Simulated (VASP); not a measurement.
Set up this calculation in VASP 6.6.1, as the native input.

```
Task                   : single point
Functional             : PBE
Dispersion             : D3(BJ)
Potentials or basis    : VASP PAW PBE potentials, release 64 (Li_sv)
Cutoff                 : 520 eV
k mesh                 : 2 × 2 × 2
Occupations            : fermi-dirac, width 0.16 eV
Spin                   : no spin polarisation
Dipole correction      : no
Further INCAR settings : LREAL = Auto; ALGO = Normal; EDIFF = 1e-06; NBANDS = 38
```

The structure of Li lies in POSCAR:

```
Li
1.0
    7.0944470000      0.0000000000      0.0000000000
    0.0000000000      7.0944470000      0.0000000000
    0.0000000000      0.0000000000      7.0944470000
Li
16
Direct
    0.0899435855     -0.2546075825     -0.0919028643
    0.4420217672      0.0308410226      0.1972669610
    0.1974642985      0.4081502054     -0.3474125608
    0.0230602893      0.0940735761      0.5019136798
    0.0978793696      0.2075848900     -0.1221941612
    0.4254736134      0.4864085953     -0.0979639428
    0.7873059028     -0.0537039744      0.3237461637
    0.8218258590      0.2087971057      0.0482912904
   -0.1824666531      0.5479919717      0.1838480152
    0.1975488717      0.5709958789      0.1590257845
    0.3491463112      0.1054063833      0.6432072859
    0.5596912628      0.4449818287      0.3000797666
    0.6437429161      0.7736050463     -0.0330963076
    0.7705745071      0.4703537852      0.6639840991
    0.2742849443      0.6997585576      0.4105323502
    0.5607061410      0.8140310302      0.5598040270
```

The input as run:

INCAR

```
PREC = Accurate ; ENCUT = 520
EDIFF = 1E-6 ; ISMEAR = -1
SIGMA = 0.16 ; LREAL = Auto
LASPH = True ; NELM = 60
ALGO = Normal ; ISIF = 2
LWAVE = False ; LCHARG = False
GGA = PE ; IVDW = 12
NBANDS = 38
```

KPOINTS

```
regular mesh
0
Gamma
  2 2 2
```

Potentials or basis: VASP PAW PBE potentials, release 64 (Li_sv).

Command:

```sh
$ cat potpaw_PBE.64/Li_sv/POTCAR > POTCAR
$ mpirun -np 1 vasp_std > vasp.out
```

It gave:

```yaml
Largest_force: 1.527 eV/Å
Band_gap_on_the_k_mesh: zero (bands 24 and 25 overlap by 0.50 eV)
Dispersion_energy_per_atom: -0.153 eV
```

Caveat: the k points lie up to 0.44 Å⁻¹ apart; forces of over 1 eV/Å act on the atoms, so gaps and moduli don't describe the material at rest.

Run time: 3.2 min on 1 thread of Intel(R) Xeon(R) Platinum 8488C (Sapphire Rapids), with other jobs on the host, peak memory 0.36 GiB.
